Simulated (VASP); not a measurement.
# La2O in VASP: further runs

Runs on La2O. Level: PBE. Tasks: single point.

All numbers are computed with VASP 6.6.1; they aren't measurements. Logs are shortened: lines on timing, memory, paths and dates and some standing lists are left out, and cuts for length are marked.

## Step 1: The cell of the first run

Symmetry: Cmmm, No. 65, orthorhombic system. Conventional cell: a = 5.170 Å, b = 5.181 Å, c = 5.173 Å, α = 90.00°, β = 90.00°, γ = 90.00°. Within 3.4 Å of La (site symmetry mmm) lie 4 O at 2.59 Å. La (site symmetry mmm) has 2 O at 2.59 Å within 3.4 Å. Within 3.4 Å of O (site symmetry mmm) lie 6 La at 2.59 Å.

The cell was generated, and may not be a known phase.

## Step 2: Single point, PBE

Contents of INCAR:

```
PREC     = Accurate       # precision mode
ENCUT    = 600            # plane-wave cutoff, eV
EDIFF    = 1E-6           # SCF threshold, eV
ISMEAR   = 0              # smearing method
SIGMA    = 0.1            # smearing width, eV
LREAL    = F              # projectors in reciprocal space
LASPH    = T              # aspherical terms in the spheres
NELM     = 200            # most SCF steps
ALGO     = Normal         # electronic algorithm
ISIF     = 2              # what is computed and relaxed
LWAVE    = F              # write WAVECAR
LCHARG   = F              # write CHGCAR
GGA      = PE             # functional
NBANDS   = 21             # bands
GGA_COMPAT= F            
LMAXMIX  = 6              # l up to which the mixer works
```

Contents of KPOINTS:

```
Automatic mesh
0
Gamma
  4 4 4
```

Contents of POSCAR:

```
La2O
1.0
    2.5850135148     -2.5906482208      0.0000000000
    2.5850135148      2.5906482208      0.0000000000
    0.0000000000      0.0000000000      5.1734140554
La O
2 1
Direct
    0.5000000000      0.5000000000      0.5000000000
    0.0000000000      0.0000000000      0.0000000000
    0.0000000000      0.0000000000      0.5000000000
```

Potentials or basis: VASP PAW PBE potentials, release 64 (La, O).

On the command line:

```bash
$ cat potpaw_PBE.64/La/POTCAR potpaw_PBE.64/O/POTCAR > POTCAR
$ mpirun -np 1 vasp_std > vasp.out
```

OUTCAR:

```text
PREC = Accurate
   ENCUT = 600
   EDIFF = 1E-6
   ISMEAR = 0
   LREAL = F
   LASPH = T
   NELM = 200
   ISIF = 2
   GGA = PE

 ion  position               nearest neighbor table
   1  0.500  0.500  0.500-   3 2.59   3 2.59   3 2.59   3 2.59   2 3.66   2 3.66   2 3.66   2 3.66
                             2 3.66   2 3.66   2 3.66   2 3.66
   2  0.000  0.000  0.000-   3 2.59   3 2.59   1 3.66   1 3.66   1 3.66   1 3.66   1 3.66   1 3.66
                             1 3.66   1 3.66
   3  0.000  0.000  0.500-   1 2.59   1 2.59   2 2.59   2 2.59   1 2.59   1 2.59

  LATTYP: Found a base centered orthorhombic cell.
 ALAT       =     5.1700270296
 B/A-ratio  =     1.0021797588
 C/A-ratio  =     1.0006551273

  Lattice vectors:

 A1 = (   2.5850135148,  -2.5906482208,   0.0000000000)
 A2 = (   2.5850135148,   2.5906482208,   0.0000000000)
 A3 = (   0.0000000000,   0.0000000000,   5.1734140554)

Analysis of symmetry for initial positions (statically):
=====================================================================
 Subroutine PRICEL returns:
 Original cell was already a primitive cell.

 Routine SETGRP: Setting up the symmetry group for a
 base centered orthorhombic supercell.

 Subroutine GETGRP returns: Found  8 space group operations
 (whereof  8 operations were pure point group operations)
 out of a pool of  8 trial point group operations.

The static configuration has the point symmetry D_2h.

Analysis of symmetry for dynamics (positions and initial velocities):
=====================================================================
 Subroutine PRICEL returns:
 Original cell was already a primitive cell.

 Routine SETGRP: Setting up the symmetry group for a
 base centered orthorhombic supercell.

 Subroutine GETGRP returns: Found  8 space group operations
 (whereof  8 operations were pure point group operations)
 out of a pool of  8 trial point group operations.

The dynamic configuration has the point symmetry D_2h.

 Subroutine INISYM returns: Found  8 space group operations
 (whereof  8 operations are pure point group operations),
 and found     1 'primitive' translations

----------------------------------------------------------------------------------------

                                     Primitive cell

  volume of cell :      69.2913

  direct lattice vectors                    reciprocal lattice vectors
     2.585013515 -2.590648221  0.000000000     0.193422586 -0.193001889  0.000000000
     2.585013515  2.590648221  0.000000000     0.193422586  0.193001889  0.000000000
     0.000000000  0.000000000  5.173414055     0.000000000  0.000000000  0.193295953

  length of vectors
     3.659747679  3.659747679  5.173414055     0.273243529  0.273243529  0.193295953

  position of ions in fractional coordinates (direct lattice)
     0.500000000  0.500000000  0.500000000
     0.000000000  0.000000000  0.000000000
     0.000000000  0.000000000  0.500000000

  ion indices of the primitive-cell ions
   primitive index   ion index
                 1           1
                 2           2
                 3           3

----------------------------------------------------------------------------------------

 KPOINTS: Automatic mesh

Automatic generation of k-mesh.
 Grid dimensions read from file:
 generate k-points for:    4    4    4

 Generating k-lattice:

  Cartesian coordinates                     Fractional coordinates (reciprocal lattice)
     0.048355647 -0.048250472  0.000000000     0.250000000  0.000000000  0.000000000
     0.048355647  0.048250472  0.000000000     0.000000000  0.250000000  0.000000000
     0.000000000  0.000000000  0.048323988     0.000000000  0.000000000  0.250000000

  Length of vectors
     0.068310882  0.068310882  0.048323988

  Shift w.r.t. Gamma in fractional coordinates (k-lattice)
     0.000000000  0.000000000  0.000000000

 Subroutine IBZKPT returns following result:
 ===========================================

 Found     21 irreducible k-points:

 Following reciprocal coordinates:
            Coordinates               Weight
  0.000000  0.000000  0.000000      1.000000
  0.250000  0.000000  0.000000      4.000000
  0.500000  0.000000  0.000000      2.000000
  0.250000  0.250000  0.000000      2.000000
  0.500000  0.250000  0.000000      4.000000
 -0.250000  0.250000  0.000000      2.000000
[... 13 lines left out ...]
 -0.250000  0.250000  0.500000      2.000000
  0.500000  0.500000  0.500000      1.000000
   k-points           NKPTS =     21   k-points in BZ     NKDIM =     21   number of bands    NBANDS=     21
   number of dos      NEDOS =    301   number of ions     NIONS =      3
   total plane-waves  NPLWV =  37800
   dimension x,y,z NGX =    30 NGY =   30 NGZ =   42
   dimension x,y,z NGXF=    60 NGYF=   60 NGZF=   84
   ions per type =               2   1
   NGX,Y,Z   is equivalent  to a cutoff of  13.63, 13.63, 13.50 a.u.
   NGXF,Y,Z  is equivalent  to a cutoff of  27.26, 27.26, 26.99 a.u.
 SYSTEM =  unknown system
   PREC   = accura    normal or accurate (medium, high low for compatibility)
   ISTART =      0    job   : 0-new  1-cont  2-samecut
   ICHARG =      2    charge: 1-file 2-atom 10-const
   ISPIN  =      1    spin polarized calculation?
   LNONCOLLINEAR =      F non collinear calculations
   LSORBIT =      F    spin-orbit coupling
   LASPH  =      T    aspherical Exc in radial PAW
   ENCUT  =  600.0 eV  44.10 Ry    6.64 a.u.   7.31  7.31 10.33*2*pi/ulx,y,z
   NELM   =    200;   NELMIN=  2; NELMDL= -5     # of ELM steps
   EDIFF  = 0.1E-05   stopping-criterion for ELM
   LREAL  =      F    real-space projection
   EDIFFG = 0.1E-04   stopping-criterion for IOM
   NSW    =      0    number of steps for IOM
   IBRION =     -1    ionic relax: 0-MD 1-quasi-New 2-CG
   NFREE  =      0    steps in history (QN), initial steepest desc. (CG)
   ISIF   =      2    stress and relaxation
   ISYM   =      2    0-nonsym 1-usesym 2-fastsym
   POTIM  = 0.5000    time-step for ionic-motion
   TEBEG  =    0.0;   TEEND  =   0.0 temperature during run
   PSTRESS=    0.0 pullay stress
   NELECT =      28.0000    total number of electrons
   NUPDOWN=      -1.0000    fix difference up-down
   EMIN   =  10.00;   EMAX   =-10.00  energy-range for DOS
   EFERMI =   0.00;   METHOD = LEGACY
   ISMEAR =     0;   SIGMA  =   0.10  broadening in eV -4-tet -1-fermi 0-gaus
   EFERMI_NEDOS =   21; number of points for ismear=-14 and -15
   IALGO  =     38    algorithm
   IMIX   =      4    mixing-type and parameters
     AMIX     =   0.40;   BMIX     =  1.00
     AMIX_MAG =   1.60;   BMIX_MAG =  1.00
  volume/ion in A,a.u.               =      23.10       155.87
  Fermi-wavevector in a.u.,A,eV,Ry     =   1.210323  2.287179 19.930932  1.464882
  Thomas-Fermi vector in A             =   2.345873
   LORBIT       =      0    0 simple, 1 ext, 2 COOP (PROOUT), +10 PAW based schemes
   GGA     = PE    functional components
   LHFCALC =     F    Hartree Fock is set to
   AEXX    =    0.0000 exact exchange contribution
   IVDW    =     0    specifies the selected vdW correction
   LEPSILON=     F    determine dielectric tensor
   LRPA    =     F    only Hartree local field effects (RPA)
 non-spin polarized calculation
 Gauss-broadening in eV      SIGMA  =   0.10
  energy-cutoff  :      600.00
  volume of cell :       69.29
 maximum number of plane-waves:      2348
 NGX is ok and might be reduce to    30

 number of electron      27.9999996 magnetization

 Free energy of the ion-electron system (eV)
  ---------------------------------------------------
  ext. energy  EPLUGINS =         0.00000000
  ---------------------------------------------------
  free energy    TOTEN  =       -20.31338967 eV

  energy without entropy =      -20.30147719  energy(sigma->0) =      -20.30743343

 E-fermi :   9.4297     XC(G=0): -10.4155

 val. band max:        9.3818167740   @ k =   0.5000   0.2500   0.2500
 cond. band min:       9.4920474056   @ k =   0.2500   0.0000   0.5000
 fundamental gap:      0.1102306316
 Fermi energy:         9.4297155010

 k-point     1 :       0.0000    0.0000    0.0000
  band No.  band energies     occupation
      1     -23.4053      2.00000
      2     -23.0235      2.00000
      3      -9.3215      2.00000
      4      -7.9247      2.00000
      5      -6.9212      2.00000
      6      -6.9136      2.00000
[... 13 lines left out ...]
     20      11.4488      0.00000
     21      11.5150      0.00000

 k-point     2 :       0.2500    0.0000    0.0000
  band No.  band energies     occupation
      1     -23.3028      2.00000
      2     -23.0291      2.00000
      3      -9.9024      2.00000
      4      -7.6639      2.00000
      5      -7.0637      2.00000
      6      -6.7549      2.00000
[... 13 lines left out ...]
     20      11.4027      0.00000
     21      11.4329      0.00000

 k-point     3 :       0.5000    0.0000    0.0000
  band No.  band energies     occupation
      1     -23.1196      2.00000
      2     -23.1134      2.00000
      3     -10.3712      2.00000
      4      -7.4614      2.00000
      5      -7.1210      2.00000
      6      -6.9551      2.00000
[... 13 lines left out ...]
     20      11.3463      0.00000
     21      11.4113      0.00000
[... 385 lines left out ...]
 k-point    20 :      -0.2500    0.2500    0.5000
  band No.  band energies     occupation
      1     -23.1247      2.00000
      2     -23.1085      2.00000
      3     -10.3638      2.00000
      4      -7.4631      2.00000
      5      -7.1431      2.00000
      6      -6.9471      2.00000
[... 13 lines left out ...]
     20      11.4069      0.00000
     21      11.4424      0.00000

 k-point    21 :       0.5000    0.5000    0.5000
  band No.  band energies     occupation
      1     -23.0222      2.00000
      2     -23.0204      2.00000
      3      -9.9650      2.00000
      4      -7.5675      2.00000
      5      -7.5672      2.00000
      6      -7.3335      2.00000
[... 13 lines left out ...]
     20      11.5345      0.00000
     21      11.6549      0.00000

------------------------ aborting loop because EDIFF is reached ----------------------------------------

  FORCE on cell =-STRESS in cart. coord.  units (eV):
  Direction    XX          YY          ZZ          XY          YZ          ZX
  --------------------------------------------------------------------------------------
  -------------------------------------------------------------------------------------
  Total        0.0704195     -0.0007983     -0.1101471     -0.0000000      0.0000000      0.0000000
  in kB        1.6282652     -0.0184590     -2.5468593     -0.0000000      0.0000000      0.0000000
  external PRESSURE =      -0.3123511 kB  Pullay stress =       0.0000000 kB

 VOLUME and BASIS-vectors are now :
 -----------------------------------------------------------------------------
  energy-cutoff  :      600.00
  volume of cell :       69.29
      direct lattice vectors                 reciprocal lattice vectors
     2.585013515 -2.590648221  0.000000000     0.193422586 -0.193001889  0.000000000
     2.585013515  2.590648221  0.000000000     0.193422586  0.193001889  0.000000000
     0.000000000  0.000000000  5.173414055     0.000000000  0.000000000  0.193295953

 POSITION                                       TOTAL-FORCE (eV/Angst)
 -----------------------------------------------------------------------------------
      2.58501      0.00000      2.58671        -0.000000      0.000000      0.000000
      0.00000      0.00000      0.00000         0.000000     -0.000000      0.000000
      0.00000      0.00000      2.58671         0.000000     -0.000000      0.000000
 -----------------------------------------------------------------------------------
    total drift:                               -0.000000     -0.000000     -0.000000

  FREE ENERGIE OF THE ION-ELECTRON SYSTEM (eV)
  ---------------------------------------------------
  free  energy   TOTEN  =       -20.3133896691 eV

  energy  without entropy=      -20.3014771914  energy(sigma->0) =      -20.30743343
```

It took 57 s on 1 thread of Intel Xeon (Emerald Rapids), shared host; peak memory 0.21 GiB.

Results:

* Free energy: -20.3134 eV
* Pressure: 0.0 GPa
* Band gap on the k mesh: zero (bands 14 and 15 overlap by 2.04 eV)

Levels at points of the mesh, in eV from the Fermi level:
| k point | band 11 | band 12 | band 13 | band 14 | band 15 | band 16 | band 17 | band 18 |
| --- | --- | --- | --- | --- | --- | --- | --- | --- |
| (0.00, 0.00, 0.00) | -3.84 | -3.65 | -2.84 | -1.74 | 1.34 | 1.35 | 1.36 | 1.36 |
| (0.50, 0.00, 0.00) | -5.12 | -3.90 | -0.42 | 0.20 | 0.20 | 0.83 | 1.74 | 1.80 |
| (0.50, 0.50, 0.00) | -3.51 | -3.49 | -2.25 | -1.74 | -1.73 | 2.06 | 2.07 | 2.08 |
| (0.00, 0.00, 0.50) | -3.94 | -3.93 | -1.46 | -0.82 | -0.68 | 1.03 | 1.85 | 1.86 |
| (0.50, 0.00, 0.50) | -5.47 | -5.27 | -1.17 | -0.33 | 1.22 | 1.36 | 1.71 | 1.97 |
| (0.50, 0.50, 0.50) | -3.65 | -3.63 | -0.96 | 0.31 | 0.32 | 0.81 | 0.81 | 1.37 |

Caveat: the k points lie up to 0.43 Å⁻¹ apart, too coarse for converged energies and pressures of a metal; spin-orbit coupling is left out, which moves the levels of the heavy elements.

(Part 1 of 2 ends here.)

The gap in the log of VASP goes by the Fermi energy; the results here count the filled bands.